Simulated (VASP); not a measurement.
# Li in VASP: single point with PBE+D3(BJ)

Aim: the single point of Li with PBE+D3(BJ).

Program: VASP 6.6.1. These are calculated values, not measurements. Logs are shortened: lines on timing, memory, paths and dates and some standing lists are left out, and cuts for length are marked.

**1. The cell of the first run**

The cell holds a slab with vacuum, 16 atoms: a = 6.650 Å, b = 6.650 Å, c = 20.988 Å, α = 90.00°, β = 90.00°, γ = 90.00°.

**2. Single point, PBE+D3(BJ)**

Contents of INCAR:

```
PREC = Accurate
ENCUT = 520
EDIFF = 1E-6
ISMEAR = 0
SIGMA = 0.1
LREAL = Auto
LASPH = T
NELM = 100
ALGO = Normal
ISIF = 2
LWAVE = F
LCHARG = T
LDIPOL = T
IDIPOL = 3
DIPOL = 0.5 0.5 0.505
GGA = PE
IVDW = 12
LELF = T
LVHAR = T
LVACPOTAV = T
NBANDS = 38
```

Contents of KPOINTS:

```
regular mesh
0
Gamma
  3 3 1
```

Contents of POSCAR:

```
Li
1.0
    6.6501031496      0.0000000000      0.0000000000
    0.0000000000      6.6501031496      0.0000000000
    0.0000000000      0.0000000000     20.9875773622
Li
16
Direct
    0.2500000000      0.7500000000      0.3811778683
    0.2500000000      0.2500000000      0.3811778683
    0.7500000000      0.7500000000      0.3811778683
    0.7500000000      0.2500000000      0.3811778683
    0.5000000000      0.5000000000      0.4603926228
    0.5000000000      0.0000000000      0.4603926228
    0.0000000000      0.5000000000      0.4603926228
    0.0000000000      0.0000000000      0.4603926228
    0.7500000000      0.2500000000      0.5435889786
    0.7500000000      0.7500000000      0.5435889786
    0.2500000000      0.2500000000      0.5435889786
    0.2500000000      0.7500000000      0.5435889786
    0.0000000000      0.0000000000      0.6334848066
    0.0000000000      0.5000000000      0.6334848066
    0.5000000000      0.0000000000      0.6334848066
    0.5000000000      0.5000000000      0.6334848066
```

Potentials or basis: VASP PAW PBE potentials, release 64 (Li_sv).

On the command line:

```console
$ cat potpaw_PBE.64/Li_sv/POTCAR > POTCAR
$ mpirun -np 1 vasp_std > vasp.out
```

OUTCAR:

```text
PREC = Accurate
   ENCUT = 520
   EDIFF = 1E-6
   ISMEAR = 0
   LREAL = Auto
   LASPH = T
   NELM = 100
   ISIF = 2
   GGA = PE
   IVDW = 12
 IVDW          = 12

 ion  position               nearest neighbor table
   1  0.250  0.750  0.381-
   2  0.250  0.250  0.381-
   3  0.750  0.750  0.381-
   4  0.750  0.250  0.381-
   5  0.500  0.500  0.460-
   6  0.500  0.000  0.460-
[... 8 lines left out ...]
  15  0.500  0.000  0.633-
  16  0.500  0.500  0.633-
[... 7 lines left out ...]
 A1 = (   6.6501031496,   0.0000000000,   0.0000000000)
 A2 = (   0.0000000000,   6.6501031496,   0.0000000000)
 A3 = (   0.0000000000,   0.0000000000,  20.9875773622)

Analysis of symmetry for initial positions (statically):
=====================================================================
 Subroutine PRICEL returns following result:

  LATTYP: Found a simple tetragonal cell.
 ALAT       =     3.3250515748
 C/A-ratio  =     6.3119554359

  Lattice vectors:

 A1 = (   3.3250515748,   0.0000000000,   0.0000000000)
 A2 = (   0.0000000000,   3.3250515748,   0.0000000000)
 A3 = (   0.0000000000,   0.0000000000,  20.9875773622)

   4 primitive cells build up your supercell.

 Routine SETGRP: Setting up the symmetry group for a
 simple tetragonal supercell.

 Subroutine GETGRP returns: Found  8 space group operations
 (whereof  8 operations were pure point group operations)
 out of a pool of 16 trial point group operations.

The static configuration has the point symmetry C_4v.

Analysis of symmetry for dynamics (positions and initial velocities):
=====================================================================
 Subroutine PRICEL returns following result:

  LATTYP: Found a simple tetragonal cell.
 ALAT       =     3.3250515748
 C/A-ratio  =     6.3119554359

  Lattice vectors:

 A1 = (   3.3250515748,   0.0000000000,   0.0000000000)
 A2 = (   0.0000000000,   3.3250515748,   0.0000000000)
 A3 = (   0.0000000000,   0.0000000000,  20.9875773622)

   4 primitive cells build up your supercell.

 Routine SETGRP: Setting up the symmetry group for a
 simple tetragonal supercell.

 Subroutine GETGRP returns: Found  8 space group operations
 (whereof  8 operations were pure point group operations)
[... 87 lines left out ...]
   NSW    =      0    number of steps for IOM
   IBRION =     -1    ionic relax: 0-MD 1-quasi-New 2-CG
   NFREE  =      0    steps in history (QN), initial steepest desc. (CG)
   ISIF   =      2    stress and relaxation
   ISYM   =      2    0-nonsym 1-usesym 2-fastsym
   POTIM  = 0.5000    time-step for ionic-motion
   TEBEG  =    0.0;   TEEND  =   0.0 temperature during run
   PSTRESS=    0.0 pullay stress
   NELECT =      48.0000    total number of electrons
   NUPDOWN=      -1.0000    fix difference up-down
   EMIN   =  10.00;   EMAX   =-10.00  energy-range for DOS
   EFERMI =   0.00;   METHOD = LEGACY
   ISMEAR =     0;   SIGMA  =   0.10  broadening in eV -4-tet -1-fermi 0-gaus
   EFERMI_NEDOS =   21; number of points for ismear=-14 and -15
   IALGO  =     38    algorithm
   IMIX   =      4    mixing-type and parameters
     AMIX     =   0.40;   BMIX     =  1.00
     AMIX_MAG =   1.60;   BMIX_MAG =  1.00
  volume/ion in A,a.u.               =      58.01       391.47
  Fermi-wavevector in a.u.,A,eV,Ry     =   0.609933  1.152606  5.061618  0.372018
  Thomas-Fermi vector in A             =   1.665310
   LORBIT       =      0    0 simple, 1 ext, 2 COOP (PROOUT), +10 PAW based schemes
   GGA     = PE    functional components
   LHFCALC =     F    Hartree Fock is set to
   AEXX    =    0.0000 exact exchange contribution
   IVDW    =    12    specifies the selected vdW correction
   LEPSILON=     F    determine dielectric tensor
   LRPA    =     F    only Hartree local field effects (RPA)
 non-spin polarized calculation
 Gauss-broadening in eV      SIGMA  =   0.10
  energy-cutoff  :      520.00
  volume of cell :      928.15
 maximum number of plane-waves:     25007
 NGX is ok and might be reduce to    50

 dipolmoment           0.000000      0.000000      0.172843 electrons x Angstroem

 number of electron      47.9999865 magnetization

 dipolmoment           0.000000      0.000000     -0.011542 electrons x Angstroem

 Free energy of the ion-electron system (eV)
  ---------------------------------------------------
  ext. energy  EPLUGINS =         0.00000000
  ---------------------------------------------------
  free energy    TOTEN  =       -27.87407119 eV

  energy without entropy =      -27.82333788  energy(sigma->0) =      -27.84870454

 E-fermi :  -1.6904     XC(G=0):  -3.2864

 val. band max:       -1.6967109589   @ k =   0.0000   0.0000   0.0000
 cond. band min:      -1.6837870473   @ k =   0.0000   0.0000   0.0000
 fundamental gap:      0.0129239116
 Fermi energy:        -1.6903937290

 k-point     1 :       0.0000    0.0000    0.0000
  band No.  band energies     occupation
      1     -48.9635      2.00000
      2     -48.9612      2.00000
      3     -48.9612      2.00000
      4     -48.9592      2.00000
      5     -48.8493      2.00000
      6     -48.8469      2.00000
[... 106 lines left out ...]
     35       1.0700      0.00000
     36       1.1770      0.00000
 [bands above 36 left out]

------------------------ aborting loop because EDIFF is reached ----------------------------------------

 Edisp (eV)   -1.93773

 E8    (eV) :    -0.8449

  FORCE on cell =-STRESS in cart. coord.  units (eV):
  Direction    XX          YY          ZZ          XY          YZ          ZX
  --------------------------------------------------------------------------------------
  -------------------------------------------------------------------------------------
  Total      -3.85417    -3.85417     0.93556     0.00000     0.00000     0.00000
  in kB      -6.65307    -6.65307     1.61497     0.00000     0.00000     0.00000
  external pressure =       -3.90 kB  Pullay stress =        0.00 kB

 VOLUME and BASIS-vectors are now :
 -----------------------------------------------------------------------------
  energy-cutoff  :      520.00
  volume of cell :      928.15
      direct lattice vectors                 reciprocal lattice vectors
     6.650103150  0.000000000  0.000000000     0.150373607  0.000000000  0.000000000
     0.000000000  6.650103150  0.000000000     0.000000000  0.150373607  0.000000000
     0.000000000  0.000000000 20.987577362     0.000000000  0.000000000  0.047647234

 POSITION                                       TOTAL-FORCE (eV/Angst)
 -----------------------------------------------------------------------------------
      1.66253      4.98758      8.00000         0.000000     -0.000000     -0.168970
      1.66253      1.66253      8.00000         0.000000     -0.000000     -0.168970
      4.98758      4.98758      8.00000         0.000000      0.000000     -0.168970
      4.98758      1.66253      8.00000         0.000000      0.000000     -0.168970
      3.32505      3.32505      9.66253        -0.000000      0.000000      0.151747
      3.32505      0.00000      9.66253        -0.000000      0.000000      0.151747
[... 8 lines left out ...]
      3.32505      0.00000     13.29531        -0.000000      0.000000     -0.004407
      3.32505      3.32505     13.29531         0.000000     -0.000000     -0.004407
 -----------------------------------------------------------------------------------
    total drift:                                0.000000      0.000000     -0.004737

  FREE ENERGIE OF THE ION-ELECTRON SYSTEM (eV)
  ---------------------------------------------------
  free  energy   TOTEN  =       -29.8117978013 eV

  energy  without entropy=      -29.7610644955  energy(sigma->0) =      -29.78643115

 vacuum level on the upper side and lower side of the slab         1.445         1.493
```

stdout:

```text
POSCAR found type information on POSCAR Li
 POSCAR found :  1 types and      16 ions
 scaLAPACK will be used
 LDA part: xc-table for (Slater+PW92), standard interpolation
 POSCAR, INCAR and KPOINTS ok, starting setup
 FFT: planning ... GRIDC
 FFT: planning ... GRID_SOFT
 FFT: planning ... GRID
 WAVECAR not read
 entering main loop
 -----------------------------------------------------------------------------
|                                                                             |
|           W    W    AA    RRRRR   N    N  II  N    N   GGGG   !!!           |
|           W    W   A  A   R    R  NN   N  II  NN   N  G    G  !!!           |
|           W    W  A    A  R    R  N N  N  II  N N  N  G       !!!           |
|           W WW W  AAAAAA  RRRRR   N  N N  II  N  N N  G  GGG   !            |
|           WW  WW  A    A  R   R   N   NN  II  N   NN  G    G                |
|           W    W  A    A  R    R  N    N  II  N    N   GGGG   !!!           |
|                                                                             |
|     Did not find any points to average over, which means that no vacuum     |
|     field-free region was found. Please increase the size of  your cell     |
|     in the dimension of the dipole correction to obtain accurate            |
|     workfunction values.                                                    |
|                                                                             |
 -----------------------------------------------------------------------------
```

Run time: 8.8 min. Hardware: 1 thread of Intel Xeon 8259CL, shared host; peak memory 0.77 GiB.

Results:

```yaml
Free_energy: -29.8118 eV
Largest_force: 0.169 eV/Å
Band_gap_on_the_k_mesh: zero (bands 24 and 25 overlap by 0.19 eV)
Dispersion_energy_per_atom: -0.121 eV
```

Forces in eV/Å, atoms in the order of the input:
```
Li   0.000  0.000 -0.169
Li   0.000  0.000 -0.169
Li   0.000  0.000 -0.169
Li   0.000  0.000 -0.169
Li   0.000  0.000  0.152
Li   0.000  0.000  0.152
Li   0.000  0.000  0.152
Li   0.000  0.000  0.152
Li   0.000  0.000  0.022
Li   0.000  0.000  0.022
Li   0.000  0.000  0.022
Li   0.000  0.000  0.022
Li   0.000  0.000 -0.004
Li   0.000  0.000 -0.004
Li   0.000  0.000 -0.004
Li   0.000  0.000 -0.004
```

Levels at points of the mesh, in eV from the Fermi level:
| k point | band 21 | band 22 | band 23 | band 24 | band 25 | band 26 | band 27 | band 28 | band 29 | band 30 |
| --- | --- | --- | --- | --- | --- | --- | --- | --- | --- | --- |
| (0.00, 0.00, 0.00) | -0.84 | -0.84 | -0.80 | -0.01 | -0.01 | 0.01 | 0.01 | 0.59 | 0.76 | 0.76 |

Caveat: the cutoff is under 1.25 times the usual one of these potentials, so pressure, stress and relaxed cells hold a basis-set (Pulay) error.
